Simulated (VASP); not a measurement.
# AcTe: single point with PBE

AcTe:

```
Ac Te
1.0
     4.03432   -0.00020   -0.01332
    -0.00020    4.10305   -0.01048
    -0.01332   -0.01048    4.09805
Ac Te
1 1
Direct
  0.98421 0.02804 0.98998
  0.51579 0.47196 0.51002
```

This cell differs from its parent crystal: atoms moved at random and the cell strained at random.

```json
{"Program": "VASP 6.6.1", "Task": "single point", "Functional": "PBE", "Potentials or basis": "VASP PAW PBE potentials, release 64 (Ac, Te)", "Cutoff": "520 eV", "k mesh": "10 × 10 × 10", "Occupations": "gaussian, width 0.05 eV", "Spin": "no spin polarisation", "Dipole correction": "no", "Further INCAR settings": "ALGO = Normal; EDIFF = 1e-07; NBANDS = 16"}
```

```
Pressure               : 0.7 GPa
Largest force          : 0.805 eV/Å
Band gap on the k mesh : zero (an odd number of electrons rules out a gap without spin polarisation)
```

Forces on the atoms (eV/Å):
```
Ac   0.402 -0.647  0.260
Te  -0.402  0.647 -0.260
```

Stress tensor (GPa, compression positive):
```
 1.35 -1.04  0.56
-1.04  0.19 -0.59
 0.56 -0.59  0.69
```

Levels at points of the mesh, in eV from the Fermi level:
```csv
k point,band 5,band 6,band 7,band 8,band 9,band 10,band 11,band 12
"(0.00, 0.00, 0.00)",-12.24,-2.29,-1.98,-1.80,-1.01,-0.68,0.73,3.52
"(0.50, 0.00, 0.00)",-11.04,-5.56,-2.56,-2.45,-0.34,1.80,3.31,3.49
"(0.00, 0.50, 0.00)",-11.10,-5.55,-2.55,-2.32,-0.41,1.95,3.25,3.56
"(0.50, 0.50, 0.00)",-11.41,-3.70,-3.55,-1.75,-1.04,1.23,1.44,1.60
"(0.00, 0.00, 0.50)",-11.06,-5.56,-2.51,-2.38,-0.39,1.80,3.22,3.44
"(0.50, 0.00, 0.50)",-11.46,-3.62,-3.54,-1.67,-1.08,1.29,1.43,1.54
"(0.00, 0.50, 0.50)",-11.46,-3.64,-3.55,-1.59,-1.10,1.42,1.62,1.76
"(0.50, 0.50, 0.50)",-10.99,-4.88,-4.85,-4.78,3.16,3.26,3.32,4.86
```

Wall time 3.5 min on 1 thread of Intel(R) Xeon(R) 6975P-C (Granite Rapids) (shared host), peak memory 0.74 GiB.

Caveat: the cell differs from its parent crystal (atoms moved at random and the cell strained at random); spin-orbit coupling is left out, which moves the levels of the heavy elements; an odd number of electrons without spin polarisation forces a metal; a magnetic or distorted state may lie lower.
